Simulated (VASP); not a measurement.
# SnTeS: single point with HSE06

The system is SnTeS, a slab with vacuum.

```
CELL_PARAMETERS angstrom
3.89703 0.00000 0.00000
-1.94851 3.37492 0.00000
0.00000 0.00000 30.14874
ATOMIC_POSITIONS crystal
Sn 0.00000 0.00000 0.30311
S 0.33333 0.66667 0.34963
Te 0.66667 0.33333 0.24281
```

```yaml
Program: VASP 6.6.1
Task: single point
Functional: HSE06
Potentials_or_basis: VASP PAW PBE potentials, release 64 (Sn_d, S, Te)
Cutoff: 520 eV
k_mesh: 6 × 6 × 1
Occupations: fermi-dirac, width 0.02 eV
Spin: no spin polarisation
```

| Property | Result |
| --- | --- |
| Largest force | 0.380 eV/Å |
| Band gap on the k mesh | 0.15 eV (least direct gap 0.93 eV) |

Forces in eV/Å, atoms in the order of the input:
```
Sn   0.000  0.000 -0.202
S    0.000  0.000 -0.178
Te   0.000  0.000  0.380
```

Levels at points of the mesh, in eV from the valence-band top:
```tsv
k point	band 10	band 11	band 12	band 13	band 14	band 15	band 16	band 17
(0.00, 0.00, 0.00)	-2.36	-2.24	0.00	0.00	0.93	3.40	4.24	4.24
(0.50, 0.00, 0.00)	-3.68	-3.45	-1.72	-0.95	0.15	3.84	4.85	5.28
```

Run time: 34 min on 1 thread of Intel(R) Xeon(R) Platinum 8259CL CPU @ 2.50GHz (Skylake/Cascade Lake), on a shared host, peak memory 0.71 GiB.

Caveat: the PAW data sets were made with another functional, which shifts forces and pressure a little; spin-orbit coupling is left out, which moves the levels of the heavy elements.
